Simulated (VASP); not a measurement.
Ga11O18 (a cell with a defect): single point with PBE0

System: Ga11O18 (a cell with a defect).

```
Ga O
1.0
     0.00000    9.24966    0.00000
    -1.39772    0.00000    5.70858
     6.22798   -1.54161    0.00673
Ga O
11 18
Direct
  0.11384 0.68581 0.68302
  0.21950 0.31419 0.31698
  0.30336 0.20526 0.82018
  0.02997 0.79474 0.17982
  0.55283 0.31419 0.31698
  0.63670 0.20526 0.82018
  0.36330 0.79474 0.17982
  0.78050 0.68581 0.68302
  0.88616 0.31419 0.31698
  0.97003 0.20526 0.82018
  0.69664 0.79474 0.17982
  0.16800 0.74331 0.00800
  0.16533 0.25669 0.99200
  0.27544 0.43567 0.65262
  0.05790 0.56433 0.34738
  0.05450 0.10916 0.32699
  0.27883 0.89084 0.67301
  0.50133 0.74331 0.00800
  0.49867 0.25669 0.99200
  0.60877 0.43567 0.65262
  0.39123 0.56433 0.34738
  0.38783 0.10916 0.32699
  0.61217 0.89084 0.67301
  0.83467 0.74331 0.00800
  0.83200 0.25669 0.99200
  0.94210 0.43567 0.65262
  0.72456 0.56433 0.34738
  0.72117 0.10916 0.32699
  0.94550 0.89084 0.67301
```

```
Program             : VASP 6.6.1
Task                : single point
Functional          : PBE0
Potentials or basis : VASP PAW PBE potentials, release 64 (Ga_d, O)
Cutoff              : 520 eV
k mesh              : 1 × 1 × 1, shifted
Occupations         : fermi-dirac, width 0.01 eV
Spin                : no spin polarisation
```

| Item | Value |
| --- | --- |
| Largest force | 3.560 eV/Å |

Forces on the atoms (eV/Å):
```
Ga   0.049  3.471  0.432
Ga   1.651  2.279  1.622
Ga  -1.498  0.909 -0.758
Ga   0.126  0.474 -0.200
Ga   0.835 -1.825  1.367
Ga  -1.862 -1.099 -0.971
Ga   0.809  2.076 -1.171
Ga  -0.479 -3.512  0.324
Ga  -0.106 -0.425  0.139
Ga   0.075  0.203 -0.064
Ga  -1.193 -2.583 -0.435
O    0.259 -1.374  0.209
O    0.253 -1.325  0.000
O    0.040 -2.218 -1.343
O   -0.643 -0.874 -0.002
O   -0.570 -0.624 -0.264
O    0.139 -2.425  1.208
O    2.223  0.509  0.767
O    0.641  0.348  0.048
O    0.149  2.177 -1.326
O   -2.016 -0.493 -1.050
O   -0.590 -0.511 -0.099
O    0.298  2.464  1.266
O    0.751  0.911  0.168
O    0.680  0.971  0.232
O    0.172  0.048 -0.201
O   -0.114  1.283 -0.242
O   -0.297  1.190  0.217
O    0.219 -0.025  0.128
```

Levels at points of the mesh, in eV from the Fermi level:
```tsv
k point	band 124	band 125	band 126	band 127	band 128	band 129	band 130	band 131
(0.25, 0.25, 0.25)	-0.99	-0.84	-0.61	-0.35	4.67	5.87	6.01	6.24
```

It took 34 min on 1 thread of Intel Xeon 8259CL, with other jobs on the host, peak memory 0.47 GiB.

Caveat: the k points lie up to 1.10 Å⁻¹ apart, too coarse for converged energies, forces and pressures; the cell carries a net charge on a neutralising background, which shifts energy and pressure; the cell is charged against a uniform background, so pressure and absolute levels hang on convention; the PAW data sets were made with another functional, which shifts forces and pressure a little.
